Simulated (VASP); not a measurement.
Cu: relaxation of cell and atoms with PBEsol

The system is Cu.

```
CELL_PARAMETERS angstrom
0.00000 1.81000 1.81000
1.81000 0.00000 1.81000
1.81000 1.81000 0.00000
ATOMIC_POSITIONS crystal
Cu 0.00000 0.00000 0.00000
```

```
Program                : VASP 6.6.1
Task                   : relaxation of cell and atoms
Functional             : PBEsol
Potentials or basis    : VASP PAW PBE potentials, release 64 (Cu)
Cutoff                 : 600 eV
k mesh                 : 22 × 22 × 22
Occupations            : fermi-dirac, width 0.05 eV
Spin                   : no spin polarisation
Dipole correction      : no
Further INCAR settings : ALGO = Normal; EDIFF = 1e-07; IBRION = 2; EDIFFG = -0.02; NSW = 80; ISIF = 3
```

```json
{"Relaxed volume": "11.36 Å³/atom", "Relaxed cell": "a = 2.524 Å, b = 2.524 Å, c = 2.524 Å, α = 60.00°, β = 60.00°, γ = 60.00°", "Space group after relaxing (to 0.1 Å)": "Fm-3m (No. 225)", "Energy gained by relaxing": "10.2 meV/atom", "Ionic steps": "3", "Pressure after relaxing": "0.0 GPa", "Band gap on the k mesh": "zero (an odd number of electrons rules out a gap without spin polarisation)"}
```

Step by step:
```csv
step,energy change (eV),largest force (eV/Å),pressure (GPa),volume (Å³)
1,0.0000,0.0000,-6.28,11.86
2,-0.0063,0.0000,4.45,11.08
3,-0.0102,0.0000,0.00,11.36
```

Final structure:
```yaml
crystal:
  lattice:
    - [0.00000, 1.78447, 1.78447]
    - [1.78447, 0.00000, 1.78447]
    - [1.78447, 1.78447, 0.00000]
  atoms:
    - { symbol: Cu, position: [0.00000, 0.00000, 0.00000] }
```

Levels at points of the mesh, in eV from the Fermi level:
```csv
k point,band 2,band 3,band 4,band 5,band 6,band 7,band 8,band 9
"(0.00, 0.00, 0.00)",-3.14,-3.14,-3.14,-2.25,-2.25,22.90,25.81,25.81
"(0.50, 0.00, 0.00)",-3.17,-3.17,-1.65,-1.65,-1.15,3.94,21.37,22.63
"(0.50, 0.50, 0.00)",-4.62,-1.67,-1.50,-1.50,1.44,7.38,13.34,13.34
```

It took 45 s on 1 thread of Intel(R) Xeon(R) Platinum 8488C (Sapphire Rapids) (shared host), peak memory 0.17 GiB.

Caveat: the PAW data sets were made with another functional, which shifts forces and pressure a little.
